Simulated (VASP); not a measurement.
Runs of VASP 6.6.1 on PrHRh3. The structure is that of space group R3m (No. 160), or close to it. The cells are those of the table. 

```csv
cell,k mesh,smearing,gap on the mesh (eV),pressure (GPa),largest force (eV/Å)
"a = 4.173 Å, angles 89.9°, 5 atoms",4 × 4 × 4,gaussian 0.2 eV,none,-8.4,0.13
"a = 4.137 Å, 5 atoms",6 × 6 × 6,gaussian 0.1 eV,none,-5.1,0.13
"a = 4.314 Å, angles 89.8°, 5 atoms",6 × 6 × 6,gaussian 0.1 eV,none,(c),0.22
"a = 4.179 Å, angles 89.9°, 5 atoms",6 × 6 × 6,gaussian 0.1 eV,none,(a),0.18
"a = 4.261 Å, angles 89.9°, 5 atoms",6 × 6 × 6,gaussian 0.1 eV,none,-14.0,(b)
"a = 4.220 Å, 5 atoms",6 × 6 × 6,gaussian 0.1 eV,none,-11.4,0.22
```

Alike in all rows: task single point; level PBE; potentials or basis VASP PAW PBE potentials, release 64 (Pr, H, Rh_pv); no spin polarisation; cutoff (eV) 520.

Problem. Estimate the missing entries.

Solution. (a) -8.7; (b) 0.23; (c) -16.9.

Caveats: some runs use coarse meshes; spin-orbit coupling is left out, which moves the levels of the heavy elements; without U or exact exchange the f levels are misplaced, which can close gaps and shift moments and volumes.

A k mesh can miss the band edges, and the runs leave out spin-orbit coupling on Pr, Rh.

A gap of «none» marks levels without a gap at the run's occupations.

Run times: 6 timed runs behind this (PBE single point; inputs of 5 atoms) needed 28 to 67 s of wall time each (median 55 s), on one MPI rank of Intel Xeon 6975P-C (Granite Rapids). Launch command: `mpirun -np 1 vasp_std > vasp.out`. The hosts were shared with other jobs, which can slow a run.
